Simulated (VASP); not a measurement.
Write the native input for VASP 6.6.1 that does the following.

```yaml
Task: single point
Functional: LDA
Potentials_or_basis: VASP PAW LDA potentials, release 64 (Fe)
Cutoff: 520 eV
k_mesh: 14 × 14 × 10
Occupations: fermi-dirac, width 0.1 eV
Spin: no spin polarisation
Dipole_correction: no
Further_INCAR_settings: ALGO = Normal; EDIFF = 1e-07; NBANDS = 15; ISYM = 0
```

The structure of Fe lies in POSCAR:

```
Fe
1.0
   -2.7847134958      2.7837680584      1.1882236623
    2.7837680584     -2.7847134958      1.1882236623
    1.4784430664      1.4784430664     -1.1899552327
Fe
2
Direct
    0.9999854185      0.0000145815      0.0000000000
    0.7500145815      0.2499854185      0.5000000000
```

One way to write it, as run:

INCAR

```
SYSTEM = Fe
  ALGO = Normal
  EDIFF = 1E-7
  ENCUT = 520
  ISIF = 2
  ISMEAR = -1
  ISYM = 0
  LASPH = .TRUE.
  LCHARG = .TRUE.
  LELF = .TRUE.
  LREAL = .FALSE.
  LVHAR = .TRUE.
  LWAVE = .FALSE.
  NBANDS = 15
  NELM = 100
  PREC = Accurate
  SIGMA = 0.1
```

KPOINTS

```
k-points
0
G
  14 14 10
  0 0 0
```

Potentials or basis: VASP PAW LDA potentials, release 64 (Fe).

The run is started by

```sh
$ cat potpaw_LDA.64/Fe/POTCAR > POTCAR
$ mpirun -np 1 vasp_std > vasp.out
```

It gave:

| Item | Value |
| --- | --- |
| Pressure | -0.3 GPa |
| Band gap on the k mesh | zero (bands 8 and 9 overlap by 2.16 eV) |

Caveat: the run has no spin polarisation.

Run time: 2.3 min on 1 thread of Intel(R) Xeon(R) 6975P-C (Granite Rapids), on a shared host, peak memory 0.36 GiB.
